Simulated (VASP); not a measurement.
**Si4N5 (a cell with a defect): single point with PBE**

Si4N5 (a cell with a defect):

```xyz
27
Lattice="7.6639 0.0000 0.0000 -3.8320 6.6372 0.0000 0.0000 0.0000 5.8525" Properties=species:S:1:pos:R:3 pbc="T T T"
Si   -1.4222    5.4561    2.1675
Si    2.3292    1.4464    0.7751
Si    4.0169    3.9591    0.7132
Si   -0.1909    2.7235    2.2945
Si    1.5905    5.1415    2.2013
Si    5.2811    1.1743    0.7478
Si   -1.4233    5.4391    5.0752
Si    2.1877    1.5215    3.5089
Si    4.0053    3.9572    3.6397
Si   -0.1665    2.6677    5.1672
Si    1.5816    5.1152    5.1235
Si    5.1929    1.1848    3.6768
N    -0.0046    4.4476    2.2099
N     3.8892    2.2269    0.6952
N     4.8109    4.4500    2.1752
N    -1.4183    6.3516    0.6950
N     2.4104    4.6672    0.7397
N    -0.9231    2.1459    0.8033
N     5.2562    0.2444    2.2112
N    -0.0125    4.4085    5.1116
N     3.7890    2.2331    3.6130
N     4.8003    4.4558    5.1004
N    -1.4799    6.3993    3.6106
N     2.4161    4.6892    3.6551
N     1.4265    1.9590    5.1323
N    -1.0635    2.2175    3.7221
N     5.2533    0.2280    5.1350
```

```json
{
  "Program": "VASP 6.6.1",
  "Task": "single point",
  "Functional": "PBE",
  "Potentials or basis": "VASP PAW PBE potentials, release 64 (Si, N)",
  "Cutoff": "520 eV",
  "k mesh": "1 × 1 × 1",
  "Occupations": "fermi-dirac, width 0.01 eV",
  "Spin": "collinear spin",
  "Starting moments": "[0.0, 0.0, 0.0, 0.01, 0.0, 0.0, 0.09, 0.03, 0.01, 0.0, 0.0, 0.0, 0.01, 0.0, 0.0, 0.04, 0.0, 0.01, 0.0, 0.05, 0.01, 0.03, 0.04, 0.0, 0.02, 0.0, 0.0] μB",
  "Fixed moment": "1 μB",
  "Dipole correction": "no",
  "Further INCAR settings": "ALGO = Normal; EDIFF = 1e-06; NBANDS = 84"
}
```

The pressure is 0.2 GPa and the largest force is 0.037 eV/Å. The net moment is 1.00 μB per cell, the site moments are Si +0.01, +0.09, +0.00, +0.14, -0.00, +0.02 (each value once); N +0.02, +0.04, -0.00, +0.03, +0.01, +0.00 (each value once) μB and the valence electrons inside the program's atomic spheres are Si 1.65, 1.59, 1.63, 1.61, 1.62, 1.53 (each value once); N 3.96, 3.95, 3.94, 3.92, 3.93, 3.84 (each value once).

Forces in eV/Å, atoms in the order of the input:
```
Si   0.001 -0.012 -0.005
Si   0.017 -0.012 -0.030
Si   0.007  0.002  0.002
Si  -0.036  0.004 -0.003
Si  -0.001  0.010  0.002
Si   0.003 -0.004  0.001
Si  -0.006  0.007  0.006
Si   0.018 -0.015  0.019
Si   0.006  0.003 -0.003
Si  -0.005 -0.002 -0.003
Si   0.002  0.006 -0.001
Si   0.006 -0.002 -0.003
N    0.004  0.005  0.000
N    0.001  0.004  0.005
N    0.000  0.000  0.000
N   -0.003 -0.006  0.008
N    0.001  0.001 -0.001
N   -0.002  0.001  0.001
N   -0.002 -0.001  0.001
N   -0.008  0.004 -0.001
N    0.006  0.006 -0.001
N   -0.002  0.002 -0.001
N   -0.001 -0.005 -0.006
N    0.001 -0.003 -0.001
N   -0.013  0.008  0.006
N    0.005 -0.003  0.007
N    0.001  0.001  0.002
```

Stress tensor (GPa, compression positive):
```
-3.12  0.23 -1.72
 0.23 -1.55  0.91
-1.72  0.91  5.23
```

It took 2.6 min on 1 thread of Intel Xeon 8481C (shared host), peak memory 0.51 GiB.

Caveat: the k points lie up to 1.07 Å⁻¹ apart, too coarse for converged energies, forces and pressures; the total moment is fixed, so each spin has its own Fermi level and the state may be an excited one.
